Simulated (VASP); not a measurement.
# TiSn3O8 (P-4m2) in VASP: single point with PBE

Aim: the single point of TiSn3O8 with PBE.

All numbers are computed with VASP 6.6.1; they aren't measurements. Logs are shortened: lines on timing, memory, paths and dates and some standing lists are left out, and cuts for length are marked.

## (1) The cell of the first run

It takes space group P-4m2 (No. 115, tetragonal). The conventional cell has a = 4.082 Å, b = 4.082 Å, c = 10.261 Å, α = 90.00°, β = 90.00°, γ = 90.00°. Ti (site symmetry -4m2) has 6 O at 2.09 to 2.12 Å within 2.8 Å. Within 2.8 Å of Sn (site symmetry 2mm) lie 6 O at 2.09 to 2.12 Å. Sn (site symmetry -4m2) has 6 O at 2.09 to 2.12 Å within 2.8 Å. O (site symmetry 2mm) has 3 Sn at 2.09 to 2.12 Å and 2 O at 2.64 Å within 2.8 Å. Within 2.8 Å of O (site symmetry 2mm) lie 2 Ti at 2.09 Å and 1 Sn at 2.12 Å and 2 O at 2.64 Å. Within 2.8 Å of O (site symmetry 2mm) lie 3 Sn at 2.09 to 2.12 Å and 2 O at 2.64 Å. Within 2.8 Å of O (site symmetry 2mm) lie 2 Sn at 2.09 Å and 1 Ti at 2.12 Å and 2 O at 2.64 Å.

## (2) Single point, PBE, collinear spin

INCAR

```
ALGO = Normal
EDIFF = 1E-6
ENCUT = 520
GGA = PE
ISIF = 2
ISMEAR = 0
ISPIN = 2
LASPH = T
LCHARG = F
LMAXMIX = 4
LORBIT = 11
LREAL = F
LWAVE = F
MAGMOM = 1 0 0 0 0 0 0 0 0 0 0 0
NBANDS = 67
NELM = 150
PREC = Accurate
SIGMA = 0.1
```

KPOINTS

```
k-points
0
Gamma
  4 4 2
```

POSCAR

```
TiSn3O8
1.0
    4.0821204400      0.0000000000      0.0000000000
    0.0000000000      4.0821204400      0.0000000000
    0.0000000000      0.0000000000     10.2608435300
Ti Sn O
1 3 8
Direct
    0.5000000000      0.5000000000      0.0000000000
    0.0000000000      0.5000000000      0.2500000000
    0.5000000000      0.0000000000      0.7500000000
    0.0000000000      0.0000000000      0.5000000000
    0.0000000000      0.5000000000      0.4566000000
    0.5000000000      0.0000000000      0.9566000000
    0.0000000000      0.0000000000      0.7066000000
    0.5000000000      0.5000000000      0.2066000000
    0.0000000000      0.0000000000      0.2934000000
    0.5000000000      0.5000000000      0.7934000000
    0.0000000000      0.5000000000      0.0434000000
    0.5000000000      0.0000000000      0.5434000000
```

Potentials or basis: VASP PAW PBE potentials, release 64 (Ti_sv, Sn_d, O).

Command:

```sh
> cat potpaw_PBE.64/Ti_sv/POTCAR potpaw_PBE.64/Sn_d/POTCAR potpaw_PBE.64/O/POTCAR > POTCAR
> mpirun -np 1 vasp_std > vasp.out
```

OUTCAR:

```text
EDIFF = 1E-6
   ENCUT = 520
   GGA = PE
   ISIF = 2
   ISMEAR = 0
   ISPIN = 2
   LASPH = T
   LORBIT = 11
   LREAL = F
   NELM = 150
   PREC = Accurate

 ion  position               nearest neighbor table
   1  0.500  0.500  0.000-   6 2.09  11 2.09   6 2.09  11 2.09  10 2.12   8 2.12   3 3.28   2 3.28
                             2 3.28   3 3.28
   2  0.000  0.500  0.250-   8 2.09   9 2.09   9 2.09   8 2.09   5 2.12  11 2.12   4 3.28   1 3.28
                             1 3.28   4 3.28
   3  0.500  0.000  0.750-   7 2.09  10 2.09  10 2.09   7 2.09   6 2.12  12 2.12   1 3.28   1 3.28
                             4 3.28   4 3.28
   4  0.000  0.000  0.500-   5 2.09  12 2.09   5 2.09  12 2.09   9 2.12   7 2.12   2 3.28   2 3.28
                             3 3.28   3 3.28
   5  0.000  0.500  0.457-   4 2.09   4 2.09   2 2.12
   6  0.500  0.000  0.957-   1 2.09   1 2.09   3 2.12
   7  0.000  0.000  0.707-   3 2.09   3 2.09   4 2.12
   8  0.500  0.500  0.207-   2 2.09   2 2.09   1 2.12
   9  0.000  0.000  0.293-   2 2.09   2 2.09   4 2.12
  10  0.500  0.500  0.793-   3 2.09   3 2.09   1 2.12
  11  0.000  0.500  0.043-   1 2.09   1 2.09   2 2.12
  12  0.500  0.000  0.543-   4 2.09   4 2.09   3 2.12

  LATTYP: Found a simple tetragonal cell.
 ALAT       =     4.0821204400
 C/A-ratio  =     2.5136062693

  Lattice vectors:

 A1 = (   4.0821204400,   0.0000000000,   0.0000000000)
 A2 = (   0.0000000000,   4.0821204400,   0.0000000000)
 A3 = (   0.0000000000,   0.0000000000,  10.2608435300)

Analysis of symmetry for initial positions (statically):
=====================================================================
 Subroutine PRICEL returns:
 Original cell was already a primitive cell.

 Routine SETGRP: Setting up the symmetry group for a
 simple tetragonal supercell.

 Subroutine GETGRP returns: Found  8 space group operations
 (whereof  8 operations were pure point group operations)
 out of a pool of 16 trial point group operations.

The static configuration has the point symmetry D_2d.

Analysis of symmetry for dynamics (positions and initial velocities):
=====================================================================
 Subroutine PRICEL returns:
 Original cell was already a primitive cell.

 Routine SETGRP: Setting up the symmetry group for a
 simple tetragonal supercell.

 Subroutine GETGRP returns: Found  8 space group operations
 (whereof  8 operations were pure point group operations)
 out of a pool of 16 trial point group operations.

The dynamic configuration has the point symmetry D_2d.

Analysis of structural, dynamic, and magnetic symmetry:
=====================================================================
 Subroutine PRICEL returns:
 Original cell was already a primitive cell.

 Routine SETGRP: Setting up the symmetry group for a
 simple tetragonal supercell.

 Subroutine GETGRP returns: Found  8 space group operations
 (whereof  8 operations were pure point group operations)
 out of a pool of 16 trial point group operations.

The overall configuration has the point symmetry D_2d.

 Subroutine INISYM returns: Found  8 space group operations
 (whereof  8 operations are pure point group operations),
 and found     1 'primitive' translations

----------------------------------------------------------------------------------------

                                     Primitive cell

  volume of cell :     170.9837

  direct lattice vectors                    reciprocal lattice vectors
     4.082120440  0.000000000  0.000000000     0.244970724  0.000000000  0.000000000
     0.000000000  4.082120440  0.000000000     0.000000000  0.244970724  0.000000000
     0.000000000  0.000000000 10.260843530     0.000000000  0.000000000  0.097457874

  length of vectors
[... 81 lines left out ...]
   ISTART =      0    job   : 0-new  1-cont  2-samecut
   ICHARG =      2    charge: 1-file 2-atom 10-const
   ISPIN  =      2    spin polarized calculation?
   LNONCOLLINEAR =      F non collinear calculations
   LSORBIT =      F    spin-orbit coupling
   LASPH  =      T    aspherical Exc in radial PAW
   ENCUT  =  520.0 eV  38.22 Ry    6.18 a.u.   7.59  7.59 19.08*2*pi/ulx,y,z
   NELM   =    150;   NELMIN=  2; NELMDL= -5     # of ELM steps
   EDIFF  = 0.1E-05   stopping-criterion for ELM
   LREAL  =      F    real-space projection
   EDIFFG = 0.1E-04   stopping-criterion for IOM
   NSW    =      0    number of steps for IOM
   IBRION =     -1    ionic relax: 0-MD 1-quasi-New 2-CG
   NFREE  =      0    steps in history (QN), initial steepest desc. (CG)
   ISIF   =      2    stress and relaxation
   ISYM   =      2    0-nonsym 1-usesym 2-fastsym
   POTIM  = 0.5000    time-step for ionic-motion
   TEBEG  =    0.0;   TEEND  =   0.0 temperature during run
   PSTRESS=    0.0 pullay stress
   NELECT =     102.0000    total number of electrons
   NUPDOWN=      -1.0000    fix difference up-down
   EMIN   =  10.00;   EMAX   =-10.00  energy-range for DOS
   EFERMI =   0.00;   METHOD = LEGACY
   ISMEAR =     0;   SIGMA  =   0.10  broadening in eV -4-tet -1-fermi 0-gaus
   EFERMI_NEDOS =   21; number of points for ismear=-14 and -15
   IALGO  =     38    algorithm
   IMIX   =      4    mixing-type and parameters
     AMIX     =   0.40;   BMIX     =  1.00
     AMIX_MAG =   1.60;   BMIX_MAG =  1.00
  volume/ion in A,a.u.               =      14.25        96.15
  Fermi-wavevector in a.u.,A,eV,Ry     =   1.378129  2.604287 25.840737  1.899241
  Thomas-Fermi vector in A             =   2.503219
   LORBIT       =     11    0 simple, 1 ext, 2 COOP (PROOUT), +10 PAW based schemes
   GGA     = PE    functional components
   LHFCALC =     F    Hartree Fock is set to
   AEXX    =    0.0000 exact exchange contribution
   IVDW    =     0    specifies the selected vdW correction
   LEPSILON=     F    determine dielectric tensor
   LRPA    =     F    only Hartree local field effects (RPA)
 spin polarized calculation
 Gauss-broadening in eV      SIGMA  =   0.10
  energy-cutoff  :      520.00
  volume of cell :      170.98
 maximum number of plane-waves:      4640
   NGX = 15   NGY = 15   NGZ = 39

 number of electron     102.0000002 magnetization       0.0000335

 number of electron     102.0000002 magnetization      -0.0000176

 Free energy of the ion-electron system (eV)
  ---------------------------------------------------
  ext. energy  EPLUGINS =         0.00000000
  ---------------------------------------------------
  free energy    TOTEN  =       -81.58254302 eV

  energy without entropy =      -81.58254302  energy(sigma->0) =      -81.58254302

 E-fermi :   3.7125     XC(G=0):  -9.9757

 val. band max:        3.1560190325   @ k =   0.5000   0.5000   0.5000
 cond. band min:       4.9560714844   @ k =   0.0000   0.0000   0.0000
 fundamental gap:      1.8000524519
 Fermi energy:         3.7125418528

 spin component 1

 k-point     1 :       0.0000    0.0000    0.0000
  band No.  band energies     occupation
      1     -54.0094      1.00000
      2     -30.1689      1.00000
      3     -30.1422      1.00000
      4     -30.1422      1.00000
      5     -17.4182      1.00000
      6     -17.3942      1.00000
[... 781 lines left out ...]
     62      10.8838      0.00000
     63      11.1687      0.00000
 Fermi energy:         3.7125418528

 spin component 2

 k-point     1 :       0.0000    0.0000    0.0000
  band No.  band energies     occupation
      1     -54.0094      1.00000
      2     -30.1689      1.00000
      3     -30.1422      1.00000
      4     -30.1422      1.00000
      5     -17.4182      1.00000
      6     -17.3942      1.00000
[... 781 lines left out ...]
     62      10.8838      0.00000
     63      11.1687      0.00000
 [bands above 63 left out]

------------------------ aborting loop because EDIFF is reached ----------------------------------------

  FORCE on cell =-STRESS in cart. coord.  units (eV):
  Direction    XX          YY          ZZ          XY          YZ          ZX
  --------------------------------------------------------------------------------------
  -------------------------------------------------------------------------------------
  Total       -7.9103037     -7.9103037     -8.5908088      0.0000000     -0.0000000      0.0000000
  in kB      -74.1223271    -74.1223271    -80.4988994      0.0000000     -0.0000000      0.0000000
  external PRESSURE =     -76.2478512 kB  Pullay stress =       0.0000000 kB

 VOLUME and BASIS-vectors are now :
 -----------------------------------------------------------------------------
  energy-cutoff  :      520.00
  volume of cell :      170.98
      direct lattice vectors                 reciprocal lattice vectors
     4.082120440  0.000000000  0.000000000     0.244970724  0.000000000  0.000000000
     0.000000000  4.082120440  0.000000000     0.000000000  0.244970724  0.000000000
     0.000000000  0.000000000 10.260843530     0.000000000  0.000000000  0.097457874

 POSITION                                       TOTAL-FORCE (eV/Angst)
 -----------------------------------------------------------------------------------
      2.04106      2.04106      0.00000        -0.000000      0.000000     -0.000000
      0.00000      2.04106      2.56521        -0.000000     -0.000000      0.001723
      2.04106      0.00000      7.69563         0.000000     -0.000000     -0.001723
      0.00000      0.00000      5.13042        -0.000000     -0.000000     -0.000000
      0.00000      2.04106      4.68510        -0.000000     -0.000000     -0.402684
      2.04106      0.00000      9.81552        -0.000000     -0.000000      0.129059
      0.00000      0.00000      7.25031        -0.000000     -0.000000     -0.369647
      2.04106      2.04106      2.11989        -0.000000      0.000000     -1.614614
      0.00000      0.00000      3.01053        -0.000000     -0.000000      0.369647
      2.04106      2.04106      8.14095        -0.000000     -0.000000      1.614614
      0.00000      2.04106      0.44532        -0.000000     -0.000000     -0.129059
      2.04106      0.00000      5.57574         0.000000     -0.000000      0.402684
 -----------------------------------------------------------------------------------
    total drift:                                0.000000      0.000000      0.000000

  FREE ENERGIE OF THE ION-ELECTRON SYSTEM (eV)
  ---------------------------------------------------
  free  energy   TOTEN  =       -81.5825430221 eV

  energy  without entropy=      -81.5825430221  energy(sigma->0) =      -81.58254302

 total charge

# of ion       s       p       d       tot
------------------------------------------
    1        2.174   6.179   1.550   9.903
    2        0.885   1.003  10.314  12.202
    3        0.885   1.003  10.314  12.202
    4        0.883   1.011  10.314  12.208
    5        1.562   3.467   0.000   5.029
    6        1.564   3.414   0.000   4.977
    7        1.562   3.466   0.000   5.028
    8        1.563   3.443   0.000   5.006
    9        1.562   3.466   0.000   5.028
   10        1.563   3.443   0.000   5.006
   11        1.564   3.414   0.000   4.977
   12        1.562   3.467   0.000   5.029
--------------------------------------------------
tot         17.327  36.774  32.493  86.594

 magnetization (x)

# of ion       s       p       d       tot
------------------------------------------
    1        0.000   0.000   0.000   0.000
    2        0.000   0.000   0.000   0.000
    3        0.000   0.000   0.000   0.000
    4        0.000   0.000   0.000   0.000
    5       -0.000  -0.000   0.000  -0.000
    6       -0.000  -0.000   0.000  -0.000
    7       -0.000  -0.000   0.000  -0.000
    8        0.000   0.000   0.000   0.000
    9       -0.000  -0.000   0.000  -0.000
   10        0.000   0.000   0.000   0.000
   11       -0.000  -0.000   0.000  -0.000
   12       -0.000  -0.000   0.000  -0.000
--------------------------------------------------
tot          0.000  -0.000   0.000   0.000
```

Run time: 5.8 min. Hardware: 1 thread of AMD EPYC 7R43 (Zen 3), shared host; peak memory 0.37 GiB.

Results:

| Quantity | Value |
| --- | --- |
| Free energy | -81.5825 eV |
| Pressure | -7.6 GPa |
| Largest force | 1.615 eV/Å |
| Band gap on the k mesh | 1.80 eV (least direct gap 2.09 eV) |
| Net moment | 0.00 μB per cell |
| Valence electrons inside the program's atomic spheres | Ti 9.90; Sn 12.20, 12.21 (each value once); O 5.03, 4.98, 5.01 (each value once) |

Forces in eV/Å, atoms in the order of the input:
```
Ti   0.000  0.000  0.000
Sn   0.000  0.000  0.002
Sn   0.000  0.000 -0.002
Sn   0.000  0.000  0.000
O    0.000  0.000 -0.403
O    0.000  0.000  0.129
O    0.000  0.000 -0.370
O    0.000  0.000 -1.615
O    0.000  0.000  0.370
O    0.000  0.000  1.615
O    0.000  0.000 -0.129
O    0.000  0.000  0.403
```

Levels at points of the mesh, in eV from the valence-band top:
Spin up:
| k point | band 47 | band 48 | band 49 | band 50 | band 51 | band 52 | band 53 | band 54 | band 55 | band 56 |
| --- | --- | --- | --- | --- | --- | --- | --- | --- | --- | --- |
| (0.00, 0.00, 0.00) | -0.72 | -0.41 | -0.41 | -0.29 | -0.29 | 1.80 | 1.86 | 2.95 | 2.95 | 3.07 |
| (0.50, 0.00, 0.00) | -0.73 | -0.70 | -0.64 | -0.58 | -0.45 | 2.45 | 2.83 | 2.91 | 3.78 | 4.56 |
| (0.50, 0.50, 0.00) | -0.73 | -0.14 | -0.14 | -0.05 | -0.04 | 2.55 | 2.55 | 3.42 | 4.59 | 5.25 |
| (0.00, 0.00, 0.50) | -0.79 | -0.37 | -0.37 | -0.30 | -0.30 | 1.86 | 2.12 | 2.95 | 2.95 | 3.20 |
| (0.50, 0.00, 0.50) | -0.79 | -0.75 | -0.64 | -0.61 | -0.46 | 2.44 | 2.83 | 2.91 | 3.78 | 4.58 |
| (0.50, 0.50, 0.50) | -0.69 | -0.12 | -0.05 | -0.05 | 0.00 | 2.55 | 2.55 | 3.42 | 4.56 | 5.26 |
Spin down:
```csv
k point,band 47,band 48,band 49,band 50,band 51,band 52,band 53,band 54,band 55,band 56
"(0.00, 0.00, 0.00)",-0.72,-0.41,-0.41,-0.29,-0.29,1.80,1.86,2.95,2.95,3.07
"(0.50, 0.00, 0.00)",-0.73,-0.70,-0.64,-0.58,-0.45,2.45,2.83,2.91,3.78,4.56
"(0.50, 0.50, 0.00)",-0.73,-0.14,-0.14,-0.05,-0.04,2.55,2.55,3.42,4.59,5.25
"(0.00, 0.00, 0.50)",-0.79,-0.37,-0.37,-0.30,-0.30,1.86,2.12,2.95,2.95,3.20
"(0.50, 0.00, 0.50)",-0.79,-0.75,-0.64,-0.61,-0.46,2.44,2.83,2.91,3.78,4.58
"(0.50, 0.50, 0.50)",-0.69,-0.12,-0.05,-0.05,0.00,2.55,2.55,3.42,4.56,5.26
```

Caveat: the cell stands under tension; spin-orbit coupling is left out, which moves the levels of the heavy elements; forces of over 1 eV/Å act on the atoms, so gaps and moduli don't describe the material at rest. A k mesh can miss the band edges.
